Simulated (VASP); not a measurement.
Input of a VASP 6.6.1 run:

Contents of INCAR:

```
PREC = Accurate
ENCUT = 520
EDIFF = 1E-7
ISMEAR = -1
SIGMA = 0.05
LREAL = F
LASPH = T
NELM = 150
ALGO = Normal
ISIF = 2
LWAVE = F
LCHARG = F
ISPIN = 2
MAGMOM = 7
LORBIT = 11
LMAXMIX = 6
GGA = PE
NBANDS = 18
```

The input KPOINTS:

```
regular mesh
0
Gamma
  11 11 11
```

Contents of POSCAR:

```
Eu
1.0
    3.4929783778      0.0000000000      0.0000000000
    0.0000000000      3.4929783778      0.0000000000
    0.0000000000      0.0000000000      3.4929783778
Eu
1
Direct
    0.0000000000      0.0000000000      0.0000000000
```

Potentials or basis: VASP PAW PBE potentials, release 64 (Eu).

Command:

```console
$ cat potpaw_PBE.64/Eu/POTCAR > POTCAR
$ mpirun -np 1 vasp_std > vasp.out
```

Task: What does it give for the net moment?

Result: 7.19 μB per cell.

Task: What does it give for the site moments?

Result: Eu +6.69 μB.

Task: What does it give for the pressure?

Result: -0.2 GPa.

 The state reached can hang on the start; a lower one may exist.

Timing: the PBE single point behind this took 57 s (wall time) on one MPI rank of Intel Xeon 6975P-C (Granite Rapids). The host was shared, so the time is rough.
